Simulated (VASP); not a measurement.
# TePb (I4/mmm) in VASP: single point with PBE

Aim: the single point of TePb with PBE.

Everything below comes from runs of VASP 6.6.1. Logs are shortened: lines on timing, memory, paths and dates and some standing lists are left out, and cuts for length are marked.

## 1. The cell of the first run

Symmetry: I4/mmm, No. 139, tetragonal system. The conventional cell has a = 4.751 Å, b = 4.751 Å, c = 6.453 Å, α = 90.00°, β = 90.00°, γ = 90.00°. Within 4.2 Å of Pb (site symmetry 4/mmm) lie 6 Te at 3.23 to 3.36 Å. Within 4.2 Å of Te (site symmetry 4/mmm) lie 6 Pb at 3.23 to 3.36 Å.

## 2. Single point, PBE

The input, INCAR:

```
SYSTEM = TePb
PREC = Accurate ; ENCUT = 500
EDIFF = 1E-6 ; ISMEAR = 0
SIGMA = 0.02 ; LREAL = .FALSE.
LASPH = .TRUE. ; NELM = 120
ALGO = Normal ; ISIF = 2
LWAVE = .FALSE. ; LCHARG = .FALSE.
GGA = PE ; NBANDS = 28
GGA_COMPAT = .FALSE.
```

The input, KPOINTS:

```
regular mesh
0
G
  6 6 4
  0 0 0
```

The input, POSCAR:

```
TePb
1.0
    4.7512552195      0.0000000000      0.0000000000
    0.0000000000      4.7512552195      0.0000000000
    0.0000000000      0.0000000000      6.4529088164
Pb Te
2 2
Direct
    0.0000000000      0.0000000000      0.0000000000
    0.5000000000      0.5000000000      0.5000000000
    0.5000000000      0.5000000000      0.0000000000
    0.0000000000      0.0000000000      0.5000000000
```

Potentials or basis: VASP PAW PBE potentials, release 64 (Pb_d, Te).

The run is started by

```bash
$ cat potpaw_PBE.64/Pb_d/POTCAR potpaw_PBE.64/Te/POTCAR > POTCAR
$ mpirun -np 1 vasp_std > vasp.out
```

OUTCAR:

```text
SYSTEM = TePb
   PREC = Accurate
   ENCUT = 500
   EDIFF = 1E-6
   ISMEAR = 0
   LREAL = .FALSE.
   LASPH = .TRUE.
   NELM = 120
   ISIF = 2
   GGA = PE

 ion  position               nearest neighbor table
   1  0.000  0.000  0.000-   4 3.23   4 3.23   3 3.36   3 3.36   3 3.36   3 3.36
   2  0.500  0.500  0.500-   3 3.23   3 3.23   4 3.36   4 3.36   4 3.36   4 3.36
   3  0.500  0.500  0.000-   2 3.23   2 3.23   1 3.36   1 3.36   1 3.36   1 3.36
   4  0.000  0.000  0.500-   1 3.23   1 3.23   2 3.36   2 3.36   2 3.36   2 3.36

  LATTYP: Found a simple tetragonal cell.
 ALAT       =     4.7512552195
 C/A-ratio  =     1.3581482194

  Lattice vectors:

 A1 = (   4.7512552195,   0.0000000000,   0.0000000000)
 A2 = (   0.0000000000,   4.7512552195,   0.0000000000)
 A3 = (   0.0000000000,   0.0000000000,   6.4529088164)

Analysis of symmetry for initial positions (statically):
=====================================================================
 Subroutine PRICEL returns following result:

  LATTYP: Found a body centered tetragonal cell.
 ALAT       =     4.7512552195
 C/A-ratio  =     1.3581482194

  Lattice vectors:

 A1 = (  -2.3756276097,  -2.3756276097,  -3.2264544082)
 A2 = (   2.3756276097,   2.3756276097,  -3.2264544082)
 A3 = (   2.3756276097,  -2.3756276097,   3.2264544082)

   2 primitive cells build up your supercell.

 Routine SETGRP: Setting up the symmetry group for a
 simple tetragonal supercell.

 Subroutine GETGRP returns: Found 16 space group operations
 (whereof 16 operations were pure point group operations)
 out of a pool of 16 trial point group operations.

The static configuration has the point symmetry D_4h.

Analysis of symmetry for dynamics (positions and initial velocities):
=====================================================================
 Subroutine PRICEL returns following result:

  LATTYP: Found a body centered tetragonal cell.
 ALAT       =     4.7512552195
 C/A-ratio  =     1.3581482194

  Lattice vectors:

 A1 = (  -2.3756276097,  -2.3756276097,  -3.2264544082)
 A2 = (   2.3756276097,   2.3756276097,  -3.2264544082)
 A3 = (   2.3756276097,  -2.3756276097,   3.2264544082)

   2 primitive cells build up your supercell.

 Routine SETGRP: Setting up the symmetry group for a
 simple tetragonal supercell.

 Subroutine GETGRP returns: Found 16 space group operations
 (whereof 16 operations were pure point group operations)
 out of a pool of 16 trial point group operations.

The dynamic configuration has the point symmetry D_4h.

 Subroutine INISYM returns: Found 16 space group operations
 (whereof 16 operations are pure point group operations),
 and found     2 'primitive' translations

----------------------------------------------------------------------------------------

                                     Primitive cell

  volume of cell :      72.8354

  direct lattice vectors                    reciprocal lattice vectors
    -2.375627610 -2.375627610 -3.226454408     0.000000000 -0.210470697 -0.154968872
     2.375627610  2.375627610 -3.226454408     0.210470697  0.000000000 -0.154968872
     2.375627610 -2.375627610  3.226454408     0.210470697 -0.210470697  0.000000000

  length of vectors
     4.658027601  4.658027601  4.658027601     0.261368066  0.261368066  0.297650515

  position of ions in fractional coordinates (direct lattice)
     0.000000000  0.000000000  0.000000000
     0.500000000  0.500000000  0.000000000

  ion indices of the primitive-cell ions
   primitive index   ion index
                 1           1
                 2           4

----------------------------------------------------------------------------------------

 KPOINTS: regular mesh

Automatic generation of k-mesh.
 Grid dimensions read from file:
 generate k-points for:    6    6    4

 Generating k-lattice:

  Cartesian coordinates                     Fractional coordinates (reciprocal lattice)
     0.035078450  0.000000000  0.000000000     0.166666667  0.000000000  0.000000000
     0.000000000  0.035078450  0.000000000     0.000000000  0.166666667  0.000000000
     0.000000000  0.000000000  0.038742218     0.000000000  0.000000000  0.250000000

  Length of vectors
     0.035078450  0.035078450  0.038742218

  Shift w.r.t. Gamma in fractional coordinates (k-lattice)
     0.000000000  0.000000000  0.000000000

 Subroutine IBZKPT returns following result:
 ===========================================

 Found     30 irreducible k-points:

 Following reciprocal coordinates:
            Coordinates               Weight
  0.000000  0.000000  0.000000      1.000000
  0.166667  0.000000  0.000000      4.000000
  0.333333  0.000000  0.000000      4.000000
  0.500000  0.000000  0.000000      2.000000
  0.166667  0.166667  0.000000      4.000000
  0.333333  0.166667  0.000000      8.000000
[... 16 lines left out ...]
  0.333333  0.000000  0.500000      4.000000
  0.500000  0.000000  0.500000      2.000000
 [... further k-points ...]
   k-points           NKPTS =     30   k-points in BZ     NKDIM =     30   number of bands    NBANDS=     28
   number of dos      NEDOS =    301   number of ions     NIONS =      4
   total plane-waves  NPLWV =  62208
   dimension x,y,z NGX =    36 NGY =   36 NGZ =   48
   dimension x,y,z NGXF=    72 NGYF=   72 NGZF=   96
   ions per type =               2   2
   NGX,Y,Z   is equivalent  to a cutoff of  12.60, 12.60, 12.37 a.u.
   NGXF,Y,Z  is equivalent  to a cutoff of  25.19, 25.19, 24.73 a.u.
 SYSTEM =  TePb
   PREC   = accura    normal or accurate (medium, high low for compatibility)
   ISTART =      0    job   : 0-new  1-cont  2-samecut
   ICHARG =      2    charge: 1-file 2-atom 10-const
   ISPIN  =      1    spin polarized calculation?
   LNONCOLLINEAR =      F non collinear calculations
   LSORBIT =      F    spin-orbit coupling
   LASPH  =      T    aspherical Exc in radial PAW
   ENCUT  =  500.0 eV  36.75 Ry    6.06 a.u.   8.66  8.66 11.77*2*pi/ulx,y,z
   NELM   =    120;   NELMIN=  2; NELMDL= -5     # of ELM steps
   EDIFF  = 0.1E-05   stopping-criterion for ELM
   LREAL  =      F    real-space projection
   EDIFFG = 0.1E-04   stopping-criterion for IOM
   NSW    =      0    number of steps for IOM
   IBRION =     -1    ionic relax: 0-MD 1-quasi-New 2-CG
   NFREE  =      0    steps in history (QN), initial steepest desc. (CG)
   ISIF   =      2    stress and relaxation
   ISYM   =      2    0-nonsym 1-usesym 2-fastsym
   POTIM  = 0.5000    time-step for ionic-motion
   TEBEG  =    0.0;   TEEND  =   0.0 temperature during run
   PSTRESS=    0.0 pullay stress
   NELECT =      40.0000    total number of electrons
   NUPDOWN=      -1.0000    fix difference up-down
   EMIN   =  10.00;   EMAX   =-10.00  energy-range for DOS
   EFERMI =   0.00;   METHOD = LEGACY
   ISMEAR =     0;   SIGMA  =   0.02  broadening in eV -4-tet -1-fermi 0-gaus
   EFERMI_NEDOS =   21; number of points for ismear=-14 and -15
   IALGO  =     38    algorithm
   IMIX   =      4    mixing-type and parameters
     AMIX     =   0.40;   BMIX     =  1.00
     AMIX_MAG =   1.60;   BMIX_MAG =  1.00
  volume/ion in A,a.u.               =      36.42       245.76
  Fermi-wavevector in a.u.,A,eV,Ry     =   1.064071  2.010803 15.405167  1.132248
  Thomas-Fermi vector in A             =   2.199577
   LORBIT       =      0    0 simple, 1 ext, 2 COOP (PROOUT), +10 PAW based schemes
   GGA     = PE    functional components
   LHFCALC =     F    Hartree Fock is set to
   AEXX    =    0.0000 exact exchange contribution
   IVDW    =     0    specifies the selected vdW correction
   LEPSILON=     F    determine dielectric tensor
   LRPA    =     F    only Hartree local field effects (RPA)
 non-spin polarized calculation
 Gauss-broadening in eV      SIGMA  =   0.02
  energy-cutoff  :      500.00
  volume of cell :      145.67
 maximum number of plane-waves:      3724
 NGX is ok and might be reduce to    36

 number of electron      40.0000005 magnetization

 Free energy of the ion-electron system (eV)
  ---------------------------------------------------
  ext. energy  EPLUGINS =         0.00000000
  ---------------------------------------------------
  free energy    TOTEN  =       -14.97460003 eV

  energy without entropy =      -14.97460003  energy(sigma->0) =      -14.97460003

 E-fermi :   4.8109     XC(G=0):  -8.9572

 val. band max:        4.7139691271   @ k =   0.5000   0.0000   0.5000
 cond. band min:       5.5212368353   @ k =   0.5000   0.0000   0.5000
 fundamental gap:      0.8072677082
 Fermi energy:         4.8108725588

 k-point     1 :       0.0000    0.0000    0.0000
  band No.  band energies     occupation
      1     -11.9870      2.00000
      2     -11.9609      2.00000
      3     -11.9575      2.00000
      4     -11.9532      2.00000
      5     -11.9478      2.00000
      6     -11.9421      2.00000
[... 20 lines left out ...]
     27      10.5682      0.00000
     28      10.5682      0.00000

 k-point     2 :       0.1667    0.0000    0.0000
  band No.  band energies     occupation
      1     -11.9822      2.00000
      2     -11.9591      2.00000
      3     -11.9581      2.00000
      4     -11.9517      2.00000
      5     -11.9507      2.00000
      6     -11.9429      2.00000
[... 20 lines left out ...]
     27      10.4131      0.00000
     28      10.7192      0.00000

 k-point     3 :       0.3333    0.0000    0.0000
  band No.  band energies     occupation
      1     -11.9710      2.00000
      2     -11.9617      2.00000
      3     -11.9569      2.00000
      4     -11.9525      2.00000
      5     -11.9513      2.00000
      6     -11.9434      2.00000
[... 20 lines left out ...]
     27      10.6933      0.00000
     28      10.7439      0.00000

 k-point     4 :       0.5000    0.0000    0.0000
  band No.  band energies     occupation
      1     -11.9616      2.00000
      2     -11.9616      2.00000
      3     -11.9598      2.00000
      4     -11.9598      2.00000
      5     -11.9451      2.00000
      6     -11.9451      2.00000
[... 20 lines left out ...]
     27      11.5598      0.00000
     28      11.5598      0.00000

 k-point     5 :       0.1667    0.1667    0.0000
  band No.  band energies     occupation
      1     -11.9794      2.00000
      2     -11.9626      2.00000
      3     -11.9555      2.00000
      4     -11.9523      2.00000
      5     -11.9496      2.00000
      6     -11.9427      2.00000
[... 20 lines left out ...]
     27      10.3298      0.00000
     28      10.7503      0.00000

 k-point     6 :       0.3333    0.1667    0.0000
  band No.  band energies     occupation
      1     -11.9754      2.00000
      2     -11.9692      2.00000
      3     -11.9536      2.00000
      4     -11.9487      2.00000
      5     -11.9481      2.00000
      6     -11.9424      2.00000
[... 463 lines left out ...]
      5     -11.9526      2.00000
      6     -11.9526      2.00000
[... 20 lines left out ...]
     27       8.9971      0.00000
     28       8.9971      0.00000

 k-point    22 :       0.1667    0.0000    0.5000
  band No.  band energies     occupation
      1     -11.9581      2.00000
      2     -11.9581      2.00000
      3     -11.9559      2.00000
      4     -11.9559      2.00000
      5     -11.9544      2.00000
      6     -11.9544      2.00000
[... 20 lines left out ...]
     27       9.6803      0.00000
     28       9.6803      0.00000

 k-point    23 :       0.3333    0.0000    0.5000
  band No.  band energies     occupation
      1     -11.9619      2.00000
      2     -11.9619      2.00000
      3     -11.9568      2.00000
      4     -11.9568      2.00000
      5     -11.9487      2.00000
      6     -11.9487      2.00000
[... 20 lines left out ...]
     27      11.2683      0.00000
     28      11.2683      0.00000

 k-point    24 :       0.5000    0.0000    0.5000
  band No.  band energies     occupation
      1     -11.9646      2.00000
      2     -11.9646      2.00000
      3     -11.9562      2.00000
      4     -11.9562      2.00000
      5     -11.9463      2.00000
      6     -11.9463      2.00000
[... 20 lines left out ...]
     27      12.9659      0.00000
     28      12.9659      0.00000

 [... further k-points ...]

------------------------ aborting loop because EDIFF is reached ----------------------------------------

  FORCE on cell =-STRESS in cart. coord.  units (eV):
  Direction    XX          YY          ZZ          XY          YZ          ZX
  --------------------------------------------------------------------------------------
  -------------------------------------------------------------------------------------
  Total       -2.0503106     -2.0503106      1.8585067      0.0000000      0.0000000     -0.0000000
  in kB      -22.5505944    -22.5505944     20.4410157      0.0000000      0.0000000     -0.0000000
  external PRESSURE =      -8.2200577 kB  Pullay stress =       0.0000000 kB

 VOLUME and BASIS-vectors are now :
 -----------------------------------------------------------------------------
  energy-cutoff  :      500.00
  volume of cell :      145.67
      direct lattice vectors                 reciprocal lattice vectors
     4.751255219  0.000000000  0.000000000     0.210470697  0.000000000  0.000000000
     0.000000000  4.751255219  0.000000000     0.000000000  0.210470697  0.000000000
     0.000000000  0.000000000  6.452908816     0.000000000  0.000000000  0.154968872

 POSITION                                       TOTAL-FORCE (eV/Angst)
 -----------------------------------------------------------------------------------
      0.00000      0.00000      0.00000        -0.000000      0.000000     -0.000000
      2.37563      2.37563      3.22645         0.000000     -0.000000      0.000000
      2.37563      2.37563      0.00000        -0.000000      0.000000     -0.000000
      0.00000      0.00000      3.22645        -0.000000      0.000000     -0.000000
 -----------------------------------------------------------------------------------
    total drift:                                0.000000      0.000000      0.000000

  FREE ENERGIE OF THE ION-ELECTRON SYSTEM (eV)
  ---------------------------------------------------
  free  energy   TOTEN  =       -14.9746000263 eV

  energy  without entropy=      -14.9746000263  energy(sigma->0) =      -14.97460003
```

It took 2.6 min on 1 thread of Intel Xeon 8259CL, shared host; peak memory 0.3 GiB.

What came out:

```yaml
Free_energy: -14.9746 eV
Pressure: -0.8 GPa
Band_gap_on_the_k_mesh: 0.81 eV
```

Stress tensor (GPa, compression positive):
```
-2.26  0.00  0.00
 0.00 -2.26  0.00
 0.00  0.00  2.04
```

Levels at points of the mesh, in eV from the valence-band top:
```tsv
k point	band 18	band 19	band 20	band 21	band 22	band 23
(0.00, 0.00, 0.00)	-1.37	-0.98	-0.98	3.50	3.66	3.66
(0.50, 0.00, 0.00)	-0.95	-0.71	-0.71	1.68	1.68	1.88
(0.50, 0.50, 0.00)	-2.60	-2.18	-2.18	3.62	3.62	4.76
(0.00, 0.00, 0.50)	-1.81	-0.93	-0.93	2.52	2.52	4.09
(0.50, 0.00, 0.50)	-0.68	0.00	0.00	0.81	0.81	1.33
(0.50, 0.50, 0.50)	-3.20	-0.11	-0.11	1.83	1.83	4.94
```

Caveat: spin-orbit coupling is left out, which moves the levels of the heavy elements.
